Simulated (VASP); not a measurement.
ZrB2, 3 atoms in the cell. The typed cell holds 3 atoms: a = 3.202 Å, b = 3.202 Å, c = 3.561 Å, α = 90.00°, β = 90.00°, γ = 60.00°. 

| Item | Value |
| --- | --- |
| Program | VASP 6.6.1 |
| Task | relaxation of cell and atoms |
| Functional | r2SCAN |
| Potentials or basis | VASP PAW PBE potentials, release 64 (Zr_sv, B) |
| Cutoff | 600 eV |
| k mesh | 11 × 11 × 9 |
| Occupations | fermi-dirac, width 0.1 eV |
| Spin | no spin polarisation |
| Target pressure | 5 GPa |
| Dipole correction | no |
| Further INCAR settings | ALGO = Normal; EDIFF = 1e-06; IBRION = 2; EDIFFG = -0.03; NSW = 100; ISIF = 3 |

Potentials or basis: VASP PAW PBE potentials, release 64 (Zr_sv, B).

Launch:

```console
$ cat potpaw_PBE.64/Zr_sv/POTCAR potpaw_PBE.64/B/POTCAR > POTCAR
$ cp INCAR.step1 INCAR
$ mpirun -np 1 vasp_std > vasp.out
$ cp INCAR.step2 INCAR
$ mpirun -np 1 vasp_std > vasp.out
```

Hardware: 1 thread of AMD EPYC (Zen 4) (shared host).

Task: How long does it take, and how much memory?

Result: Run time: 22 min on 1 thread of AMD EPYC (Zen 4) (shared host), peak memory 0.22 GiB. Counts: k points 180, ion steps 5.
